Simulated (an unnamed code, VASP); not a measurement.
Two plane-wave programs on SiC

Contents of INCAR:

```
ALGO     = Normal         # electronic algorithm
DIPOL    = 0.5 0.5 0.407
EDIFF    = 1E-6           # SCF threshold, eV
ENCUT    = 520            # plane-wave cutoff, eV
GGA      = PE             # functional
GGA_COMPAT= F            
IDIPOL   = 3            
ISIF     = 2              # what is computed and relaxed
ISMEAR   = 0              # smearing method
IVDW     = 12             # dispersion correction
LASPH    = T              # aspherical terms in the spheres
LCHARG   = F              # write CHGCAR
LDIPOL   = T            
LREAL    = F              # projectors in reciprocal space
LWAVE    = F              # write WAVECAR
NBANDS   = 11             # bands
NELM     = 120            # most SCF steps
NELMDL   = -8           
PREC     = Accurate       # precision mode
SIGMA    = 0.04           # smearing width, eV
```

The input KPOINTS:

```
k-points
0
Gamma
  12 12 1
```

File POSCAR:

```
SiC
1.0
    3.1484574320      0.0000000000      0.0000000000
   -1.5742287160      2.7266441189      0.0000000000
    0.0000000000      0.0000000000     18.2000000000
Si C
1 1
Direct
    0.3333333333      0.6666666667      0.4080494850
    0.6666666667      0.3333333333      0.4068443052
```

Input for the unnamed code:

```yaml
crystal:
  lattice:
    - [3.148457432, 0.0, 0.0]
    - [-1.574228716, 2.7266441189, 0.0]
    - [0.0, 0.0, 18.2]
  atoms:
    - { symbol: Si, position: [0.3333333333, 0.6666666667, 0.408049485] }
    - { symbol: C, position: [0.6666666667, 0.3333333333, 0.4068443052] }
basis:
  ecutwfc: 420
kpoints:
  mp_grid: { grid: [12, 12, 1] }
hamiltonian:
  xc: pbe
  dispersion: d3bj
  pseudopotentials: { kind: paw, paw: { folder: soft_1 } }
scf:
  occupations: { method: gaussian, width: 0.04 }
  n_extra_bands: 6
  max_iter: 160
output:
  forces: true
  eigenvalues: true
  write_density: true
  write_potential: true
  elf: true
  volumetric_format: npy
efield:
  axis: 3
  dipole_correction: true
```

Alike in both runs: task single point; functional PBE; dispersion D3(BJ); k mesh 12 × 12 × 1; occupations gaussian, width 0.04 eV; no spin polarisation.

```csv
,VASP,unnamed code
version,VASP 6.6.1,unnamed code
potentials or method,"VASP PAW PBE potentials, release 64 (Si, C)","scalar-relativistic, plane waves, PAW"
plane-wave cutoff (eV),520,420
valence electrons in the cell,8,8
```

|  | VASP | unnamed code | unnamed code less VASP |
| --- | --- | --- | --- |
| gap on the k mesh at the Fermi level (eV) | 2.39 | 2.40 | +0.008 |
| least direct gap on the mesh (eV) | 2.39 | 2.40 | +0.008 |
| rms of the force components (eV/Å) | 0.074 | 0.073 | -0.0004 |

Atom by atom the forces differ by 0.000 eV/Å (rms over components). The unnamed code's warnings: xc potential rough in thin density.

Time and hardware:

|  | unnamed code | VASP |
| --- | --- | --- |
| wall time | 1.6 s | not given |
| run on | 2 threads | 1 core |
| processor | AMD EPYC 7R43 (Zen 3) | Intel Xeon 8259CL |
| launch command | `dft run input.yaml --threads 2 --pin off --max-ram 5120MiB --backend cpu --events-out ev --progress --plain --runs-dir out` | `mpirun -np 1 vasp_std > vasp.out` |

Each run was timed once on a shared host, so it is rough. A time includes anything else that the run computed. The unnamed code was a development build.
